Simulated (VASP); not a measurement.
# Al2Zn (P-3m1) in VASP: further runs, part 2 of 2

VASP 6.6.1. The steps go on from the part before.

## 4. Single point, LDA (12.70 Å³/atom)

INCAR

```
ALGO = Fast
EDIFF = 1E-6
ENCUT = 520
GGA = CA
ISIF = 2
ISMEAR = 0
LASPH = True
LCHARG = True
LELF = True
LREAL = False
LVHAR = True
LWAVE = False
NBANDS = 16
NELM = 60
PREC = Accurate
SIGMA = 0.15
```

KPOINTS

```
k-points
0
Gamma
  18 18 8
```

POSCAR

```
Al2Zn
1.0
    2.6135553552      0.0000000000      0.0000000000
   -1.3067776776      2.2634053318      0.0000000000
    0.0000000000      0.0000000000      6.4406683737
Al Zn
2 1
Direct
    0.3333333333      0.6666666667      0.3282219152
    0.6666666667      0.3333333333      0.6717780848
    0.0000000000      0.0000000000      0.0000000000
```

Potentials or basis: VASP PAW LDA potentials, release 64 (Al, Zn).

Launch:

```sh
$ cat potpaw_LDA.64/Al/POTCAR potpaw_LDA.64/Zn/POTCAR > POTCAR
$ mpirun -np 1 vasp_std > vasp.out
```

OUTCAR:

```text
EDIFF = 1E-6
   ENCUT = 520
   GGA = CA
   ISIF = 2
   ISMEAR = 0
   LASPH = True
   LREAL = False
   NELM = 60
   PREC = Accurate

 ion  position               nearest neighbor table
   1  0.333  0.667  0.328-   3 2.60   3 2.60   3 2.60   2 2.68   2 2.68   2 2.68
   2  0.667  0.333  0.672-   3 2.60   3 2.60   3 2.60   1 2.68   1 2.68   1 2.68
   3  0.000  0.000  0.000-   1 2.60   2 2.60   1 2.60   2 2.60   2 2.60   1 2.60

  LATTYP: Found a hexagonal cell.
 ALAT       =     2.6135553552
 C/A-ratio  =     2.4643321064

  Lattice vectors:

 A1 = (   2.6135553552,   0.0000000000,   0.0000000000)
 A2 = (  -1.3067776776,   2.2634053318,   0.0000000000)
 A3 = (   0.0000000000,   0.0000000000,   6.4406683737)

Analysis of symmetry for initial positions (statically):
=====================================================================
 Subroutine PRICEL returns:
 Original cell was already a primitive cell.

 Routine SETGRP: Setting up the symmetry group for a
 hexagonal supercell.

 Subroutine GETGRP returns: Found 12 space group operations
 (whereof 12 operations were pure point group operations)
 out of a pool of 24 trial point group operations.

The static configuration has the point symmetry D_3d.

Analysis of symmetry for dynamics (positions and initial velocities):
=====================================================================
 Subroutine PRICEL returns:
 Original cell was already a primitive cell.

 Routine SETGRP: Setting up the symmetry group for a
 hexagonal supercell.

 Subroutine GETGRP returns: Found 12 space group operations
 (whereof 12 operations were pure point group operations)
 out of a pool of 24 trial point group operations.

The dynamic configuration has the point symmetry D_3d.

 Subroutine INISYM returns: Found 12 space group operations
 (whereof 12 operations are pure point group operations),
 and found     1 'primitive' translations

----------------------------------------------------------------------------------------

                                     Primitive cell

  volume of cell :      38.1000

  direct lattice vectors                    reciprocal lattice vectors
     2.613555355  0.000000000  0.000000000     0.382620555  0.220906080  0.000000000
    -1.306777678  2.263405332  0.000000000     0.000000000  0.441812161  0.000000000
     0.000000000  0.000000000  6.440668374     0.000000000  0.000000000  0.155263389

  length of vectors
     2.613555355  2.613555355  6.440668374     0.441812161  0.441812161  0.155263389

  position of ions in fractional coordinates (direct lattice)
     0.333333333  0.666666667  0.328221915
     0.666666667  0.333333333  0.671778085
     0.000000000  0.000000000  0.000000000

  ion indices of the primitive-cell ions
   primitive index   ion index
                 1           1
                 2           2
                 3           3

----------------------------------------------------------------------------------------

 KPOINTS: k-points

Automatic generation of k-mesh.
 Grid dimensions read from file:
 generate k-points for:   18   18    8

 Generating k-lattice:

  Cartesian coordinates                     Fractional coordinates (reciprocal lattice)
     0.021256697  0.012272560  0.000000000     0.055555556  0.000000000  0.000000000
     0.000000000  0.024545120  0.000000000     0.000000000  0.055555556  0.000000000
     0.000000000  0.000000000  0.019407924     0.000000000  0.000000000  0.125000000

  Length of vectors
     0.024545120  0.024545120  0.019407924

  Shift w.r.t. Gamma in fractional coordinates (k-lattice)
     0.000000000  0.000000000  0.000000000

 Subroutine IBZKPT returns following result:
 ===========================================

 Found    266 irreducible k-points:

 Following reciprocal coordinates:
            Coordinates               Weight
  0.000000  0.000000  0.000000      1.000000
  0.055556 -0.000000  0.000000      6.000000
  0.111111 -0.000000  0.000000      6.000000
  0.166667  0.000000  0.000000      6.000000
  0.222222  0.000000  0.000000      6.000000
  0.277778 -0.000000  0.000000      6.000000
[... 16 lines left out ...]
  0.333333  0.111111  0.000000     12.000000
  0.388889  0.111111  0.000000     12.000000
 [... further k-points ...]
   k-points           NKPTS =    266   k-points in BZ     NKDIM =    266   number of bands    NBANDS=     16
   number of dos      NEDOS =    301   number of ions     NIONS =      3
   total plane-waves  NPLWV =  19200
   dimension x,y,z NGX =    20 NGY =   20 NGZ =   48
   dimension x,y,z NGXF=    40 NGYF=   40 NGZF=   96
   ions per type =               2   1
   NGX,Y,Z   is equivalent  to a cutoff of  12.72, 12.72, 12.39 a.u.
   NGXF,Y,Z  is equivalent  to a cutoff of  25.44, 25.44, 24.78 a.u.
 SYSTEM =  unknown system
   PREC   = accura    normal or accurate (medium, high low for compatibility)
   ISTART =      0    job   : 0-new  1-cont  2-samecut
   ICHARG =      2    charge: 1-file 2-atom 10-const
   ISPIN  =      1    spin polarized calculation?
   LNONCOLLINEAR =      F non collinear calculations
   LSORBIT =      F    spin-orbit coupling
   LASPH  =      T    aspherical Exc in radial PAW
   ENCUT  =  520.0 eV  38.22 Ry    6.18 a.u.   4.86  4.86 11.98*2*pi/ulx,y,z
   NELM   =     60;   NELMIN=  2; NELMDL= -5     # of ELM steps
   EDIFF  = 0.1E-05   stopping-criterion for ELM
   LREAL  =      F    real-space projection
   EDIFFG = 0.1E-04   stopping-criterion for IOM
   NSW    =      0    number of steps for IOM
   IBRION =     -1    ionic relax: 0-MD 1-quasi-New 2-CG
   NFREE  =      0    steps in history (QN), initial steepest desc. (CG)
   ISIF   =      2    stress and relaxation
   ISYM   =      2    0-nonsym 1-usesym 2-fastsym
   POTIM  = 0.5000    time-step for ionic-motion
   TEBEG  =    0.0;   TEEND  =   0.0 temperature during run
   PSTRESS=    0.0 pullay stress
   NELECT =      18.0000    total number of electrons
   NUPDOWN=      -1.0000    fix difference up-down
   EMIN   =  10.00;   EMAX   =-10.00  energy-range for DOS
   EFERMI =   0.00;   METHOD = LEGACY
   ISMEAR =     0;   SIGMA  =   0.15  broadening in eV -4-tet -1-fermi 0-gaus
   EFERMI_NEDOS =   21; number of points for ismear=-14 and -15
   IALGO  =     68    algorithm
   IMIX   =      4    mixing-type and parameters
     AMIX     =   0.40;   BMIX     =  1.00
     AMIX_MAG =   1.60;   BMIX_MAG =  1.00
  volume/ion in A,a.u.               =      12.70        85.70
  Fermi-wavevector in a.u.,A,eV,Ry     =   1.275041  2.409477 22.119379  1.625728
  Thomas-Fermi vector in A             =   2.407775
   LORBIT       =      0    0 simple, 1 ext, 2 COOP (PROOUT), +10 PAW based schemes
   GGA     = CA    functional components
   LHFCALC =     F    Hartree Fock is set to
   AEXX    =    0.0000 exact exchange contribution
   IVDW    =     0    specifies the selected vdW correction
   LEPSILON=     F    determine dielectric tensor
   LRPA    =     F    only Hartree local field effects (RPA)
 non-spin polarized calculation
 RMM-DIIS sequential band-by-band and
 Gauss-broadening in eV      SIGMA  =   0.15
  energy-cutoff  :      520.00
  volume of cell :       38.10
 maximum number of plane-waves:      1047
   NGX =  9   NGY =  9   NGZ = 23

 number of electron      17.9999999 magnetization

 Free energy of the ion-electron system (eV)
  ---------------------------------------------------
  ext. energy  EPLUGINS =         0.00000000
  ---------------------------------------------------
  free energy    TOTEN  =        -9.73895185 eV

  energy without entropy =       -9.72688906  energy(sigma->0) =       -9.73292045

 E-fermi :   8.7686     XC(G=0): -11.8596

 val. band max:        8.7634951926   @ k =   0.3889   0.2222   0.2500
 cond. band min:       8.7956461755   @ k =   0.3333   0.0000   0.1250
 fundamental gap:      0.0321509830
 Fermi energy:         8.7686099691

 k-point     1 :       0.0000    0.0000    0.0000
  band No.  band energies     occupation
      1      -4.0279      2.00000
      2      -0.9882      2.00000
      3      -0.5373      2.00000
      4       0.3043      2.00000
      5       0.3043      2.00000
      6       0.5645      2.00000
[... 8 lines left out ...]
     15      24.3825      0.00000
     16      25.0615      0.00000
[... 419 lines left out ...]
 k-point    24 :       0.3889    0.1111    0.0000
  band No.  band energies     occupation
      1      -0.4156      2.00000
      2      -0.2181      2.00000
      3       0.2853      2.00000
      4       0.5305      2.00000
      5       0.9034      2.00000
      6       2.3781      2.00000
[... 8 lines left out ...]
     15      16.8988      0.00000
     16      16.9871      0.00000

 [... further k-points ...]
[... 5 lines left out ...]
  --------------------------------------------------------------------------------------
  -------------------------------------------------------------------------------------
  Total        5.7878030      5.7878030      5.2172400      0.0000000      0.0000000      0.0000000
  in kB      243.3881025    243.3881025    219.3948483      0.0000000      0.0000000      0.0000000
  external PRESSURE =     235.3903511 kB  Pullay stress =       0.0000000 kB

 VOLUME and BASIS-vectors are now :
 -----------------------------------------------------------------------------
  energy-cutoff  :      520.00
  volume of cell :       38.10
      direct lattice vectors                 reciprocal lattice vectors
     2.613555355  0.000000000  0.000000000     0.382620555  0.220906080  0.000000000
    -1.306777678  2.263405332  0.000000000     0.000000000  0.441812161  0.000000000
     0.000000000  0.000000000  6.440668374     0.000000000  0.000000000  0.155263389

 POSITION                                       TOTAL-FORCE (eV/Angst)
 -----------------------------------------------------------------------------------
     -0.00000      1.50894      2.11397        -0.000000      0.000000      0.111386
      1.30678      0.75447      4.32670         0.000000     -0.000000     -0.111386
      0.00000      0.00000      0.00000         0.000000     -0.000000      0.000000
 -----------------------------------------------------------------------------------
    total drift:                               -0.000000      0.000000     -0.000000

  FREE ENERGIE OF THE ION-ELECTRON SYSTEM (eV)
  ---------------------------------------------------
  free  energy   TOTEN  =        -9.7389518471 eV

  energy  without entropy=       -9.7268890585  energy(sigma->0) =       -9.73292045
```

It took 63 s on 1 thread of AMD EPYC 9R45 (Zen 5), shared host; peak memory 0.23 GiB.

What came out:

| Quantity | Value |
| --- | --- |
| Free energy | -9.7390 eV |
| Pressure | 23.5 GPa |
| Largest force | 0.111 eV/Å |
| Band gap on the k mesh | zero (bands 9 and 10 overlap by 3.85 eV) |

Forces on the atoms (eV/Å):
```
Al   0.000  0.000  0.111
Al   0.000  0.000 -0.111
Zn   0.000  0.000  0.000
```

Stress tensor (GPa, compression positive):
```
24.34  0.00  0.00
 0.00 24.34  0.00
 0.00  0.00 21.94
```

Caveat: the cell stands under pressure.

## 5. Single point, LDA (12.70 Å³/atom)

INCAR

```
SYSTEM = Al2Zn
PREC = Accurate
ENCUT = 520
EDIFF = 1E-6
ISMEAR = 0
SIGMA = 0.15
LREAL = .False.
LASPH = .True.
NELM = 80
ALGO = Fast
ISIF = 2
LWAVE = .False.
LCHARG = .False.
NBANDS = 16
```

KPOINTS

```
Automatic mesh
0
Gamma
  18 18 8
  0 0 0
```

POSCAR

```
Al2Zn
1.0
    2.6940393939      0.0000000000      0.0000000000
   -1.3470196969      2.3331065539      0.0000000000
    0.0000000000      0.0000000000      6.0615886363
Al Zn
2 1
Direct
    0.3333333333      0.6666666667      0.3282219152
    0.6666666667      0.3333333333      0.6717780848
    0.0000000000      0.0000000000      0.0000000000
```

Potentials or basis: VASP PAW LDA potentials, release 64 (Al, Zn).

Launch:

```sh
$ cat potpaw_LDA.64/Al/POTCAR potpaw_LDA.64/Zn/POTCAR > POTCAR
$ mpirun -np 1 vasp_std > vasp.out
```

OUTCAR:

```text
SYSTEM = Al2Zn
   PREC = Accurate
   ENCUT = 520
   EDIFF = 1E-6
   ISMEAR = 0
   LREAL = .False.
   LASPH = .True.
   NELM = 80
   ISIF = 2

 ion  position               nearest neighbor table
   1  0.333  0.667  0.328-   3 2.53   3 2.53   3 2.53   2 2.60   2 2.60   2 2.60
   2  0.667  0.333  0.672-   3 2.53   3 2.53   3 2.53   1 2.60   1 2.60   1 2.60
   3  0.000  0.000  0.000-   1 2.53   2 2.53   1 2.53   2 2.53   2 2.53   1 2.53

  LATTYP: Found a hexagonal cell.
 ALAT       =     2.6940393939
 C/A-ratio  =     2.2500000000

  Lattice vectors:
[... 633 lines left out ...]
      6       2.1060      2.00000
[... 8 lines left out ...]
     15      17.1976      0.00000
     16      17.7675      0.00000

 [... further k-points ...]
[... 5 lines left out ...]
  --------------------------------------------------------------------------------------
  -------------------------------------------------------------------------------------
  Total        5.1822078      5.1822078      6.8003060      0.0000000      0.0000000      0.0000000
  in kB      217.9216757    217.9216757    285.9657775      0.0000000      0.0000000      0.0000000
  external PRESSURE =     240.6030430 kB  Pullay stress =       0.0000000 kB

 VOLUME and BASIS-vectors are now :
 -----------------------------------------------------------------------------
  energy-cutoff  :      520.00
  volume of cell :       38.10
      direct lattice vectors                 reciprocal lattice vectors
     2.694039394  0.000000000  0.000000000     0.371189821  0.214306543  0.000000000
    -1.347019697  2.333106554  0.000000000     0.000000000  0.428613086  0.000000000
     0.000000000  0.000000000  6.061588636     0.000000000  0.000000000  0.164973254

 POSITION                                       TOTAL-FORCE (eV/Angst)
 -----------------------------------------------------------------------------------
     -0.00000      1.55540      1.98955         0.000000      0.000000      0.043114
      1.34702      0.77770      4.07204        -0.000000      0.000000     -0.043114
      0.00000      0.00000      0.00000         0.000000      0.000000      0.000000
 -----------------------------------------------------------------------------------
    total drift:                               -0.000000      0.000000     -0.000000

  FREE ENERGIE OF THE ION-ELECTRON SYSTEM (eV)
  ---------------------------------------------------
  free  energy   TOTEN  =        -9.6987610206 eV

  energy  without entropy=       -9.6862792214  energy(sigma->0) =       -9.69252012
```

It took 63 s on 1 thread of AMD EPYC 9R45 (Zen 5), shared host; peak memory 0.23 GiB.

Results:

| Item | Value |
| --- | --- |
| Free energy | -9.6988 eV |
| Pressure | 24.1 GPa |
| Largest force | 0.043 eV/Å |
| Band gap on the k mesh | zero (bands 9 and 10 overlap by 5.01 eV) |

Forces on the atoms (eV/Å):
```
Al   0.000  0.000  0.043
Al   0.000  0.000 -0.043
Zn   0.000  0.000  0.000
```

Caveat: the stress differs along the axes, from 22 to 29 GPa.

## 6. Single point, LDA (12.70 Å³/atom)

INCAR

```
SYSTEM = Al2Zn
ALGO = Fast
EDIFF = 1E-6
ENCUT = 520
GGA = CA
ISIF = 2
ISMEAR = 0
LASPH = .True.
LCHARG = .False.
LREAL = .False.
LWAVE = .False.
NBANDS = 16
NELM = 80
PREC = Accurate
SIGMA = 0.15
```

KPOINTS

```
k-points
0
Gamma
  18 18 8
  0 0 0
```

POSCAR

```
Al2Zn
1.0
    2.5354698831      0.0000000000      0.0000000000
   -1.2677349415      2.1957813293      0.0000000000
    0.0000000000      0.0000000000      6.8434867614
Al Zn
2 1
Direct
    0.3333333333      0.6666666667      0.3282219152
    0.6666666667      0.3333333333      0.6717780848
    0.0000000000      0.0000000000      0.0000000000
```

Potentials or basis: VASP PAW LDA potentials, release 64 (Al, Zn).

Launch:

```sh
$ cat potpaw_LDA.64/Al/POTCAR potpaw_LDA.64/Zn/POTCAR > POTCAR
$ mpirun -np 1 vasp_std > vasp.out
```

Wall time 71 s (1 thread of AMD EPYC 9R45 (Zen 5), shared host); peak memory 0.23 GiB.

The run converged. Its results:

- Free energy: -9.5997 eV
- Pressure: 25.6 GPa
- Largest force: 0.122 eV/Å
- Band gap on the k mesh: zero (bands 9 and 10 overlap by 3.02 eV)

Forces in eV/Å, atoms in the order of the input:
```
Al   0.000  0.000  0.122
Al   0.000  0.000 -0.122
Zn   0.000  0.000  0.000
```

Stress tensor (GPa, compression positive):
```
31.54  0.00  0.00
 0.00 31.54  0.00
 0.00  0.00 13.78
```

Levels at points of the mesh, in eV from the Fermi level:
```csv
k point,band 5,band 6,band 7,band 8,band 9,band 10,band 11,band 12,band 13,band 14
"(0.00, 0.00, 0.00)",-8.43,-8.33,-7.83,-7.83,-0.47,0.52,13.73,14.37,14.37,14.61
"(0.50, 0.00, 0.00)",-7.44,-5.11,-4.85,-2.95,-1.96,-1.03,-0.40,6.37,6.60,7.18
"(0.00, 0.00, 0.50)",-8.43,-7.83,-7.83,-5.70,-4.88,5.96,7.34,14.60,14.60,14.93
"(0.50, 0.00, 0.50)",-7.44,-5.04,-4.28,-4.10,-2.97,1.41,1.85,2.54,2.98,9.43
```

Caveat: the stress differs along the axes, from 14 to 32 GPa.

## 7. Overview

```csv
cell,gap on the mesh (eV),pressure (GPa),largest force (eV/Å)
"a = 2.777, b = 2.777, c = 5.705 Å, angles 90.0, 90.0, 120.0°, 3 atoms",none,27.1,0.18
"a = 2.460, b = 2.460, c = 7.271 Å, angles 90.0, 90.0, 120.0°, 3 atoms",none,30.6,0.13
"a = 2.614, b = 2.614, c = 6.441 Å, angles 90.0, 90.0, 120.0°, 3 atoms",none,23.5,0.11
"a = 2.694, b = 2.694, c = 6.062 Å, angles 90.0, 90.0, 120.0°, 3 atoms",none,24.1,0.04
"a = 2.535, b = 2.535, c = 6.843 Å, angles 90.0, 90.0, 120.0°, 3 atoms",none,25.6,0.12
```

Alike in all rows: task single point; level LDA; potentials or basis VASP PAW LDA potentials, release 64 (Al, Zn); no spin polarisation; k mesh 18 × 18 × 8; cutoff (eV) 520; smearing gaussian 0.15 eV.

Caveats: the stress differs along the axes, from 22 to 37 GPa (at least some runs); the stress differs along the axes, from 8 to 42 GPa (at least some runs); the cell stands under pressure (at least some runs); the stress differs along the axes, from 22 to 29 GPa (at least some runs); the stress differs along the axes, from 14 to 32 GPa (at least some runs).

Total energies depend on the potentials used, so only differences within one code and one set of settings carry meaning.

The gap in the log of VASP goes by the Fermi energy; the results here count the filled bands.